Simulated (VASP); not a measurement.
Set up this calculation in VASP 6.6.1, as the native input.

```
Task                   : single point
Functional             : revPBE
Potentials or basis    : VASP PAW PBE potentials, release 64 (Ag)
Cutoff                 : 500 eV
k mesh                 : 12 × 12 × 12
Occupations            : fermi-dirac, width 0.1 eV
Spin                   : no spin polarisation
Dipole correction      : no
Further INCAR settings : ALGO = Normal; EDIFF = 1e-06; NBANDS = 12
```

The structure of Ag lies in POSCAR:

```
Ag
1.0
    2.7859614019      0.0000000000      0.0000000000
    0.0000000000      2.7859614019      0.0000000000
    0.0000000000      0.0000000000      2.7859614019
Ag
1
Direct
    0.0000000000      0.0000000000      0.0000000000
```

This isn't the form of Ag at room conditions, which is fcc.

One way to write it, as run:

INCAR

```
SYSTEM = Ag
PREC = Accurate
ENCUT = 500
EDIFF = 1E-6
ISMEAR = -1
SIGMA = 0.1
LREAL = .False.
LASPH = .True.
NELM = 120
ALGO = Normal
ISIF = 2
LWAVE = .False.
LCHARG = .True.
GGA = RE
LELF = .True.
LVHAR = .True.
NBANDS = 12
GGA_COMPAT = .False.
```

KPOINTS

```
regular mesh
0
Gamma
  12 12 12
  0 0 0
```

Potentials or basis: VASP PAW PBE potentials, release 64 (Ag).

Launch:

```bash
$ cat potpaw_PBE.64/Ag/POTCAR > POTCAR
$ mpirun -np 1 vasp_std > vasp.out
```

It gave:

```json
{
  "Pressure": "0.0 GPa",
  "Band gap on the k mesh": "zero (an odd number of electrons rules out a gap without spin polarisation)"
}
```

Caveat: the PAW data sets were made with another functional, which shifts forces and pressure a little.

It took 6.9 s on 1 thread of Intel(R) Xeon(R) Processor (Emerald Rapids), with other jobs on the host, peak memory 0.14 GiB.
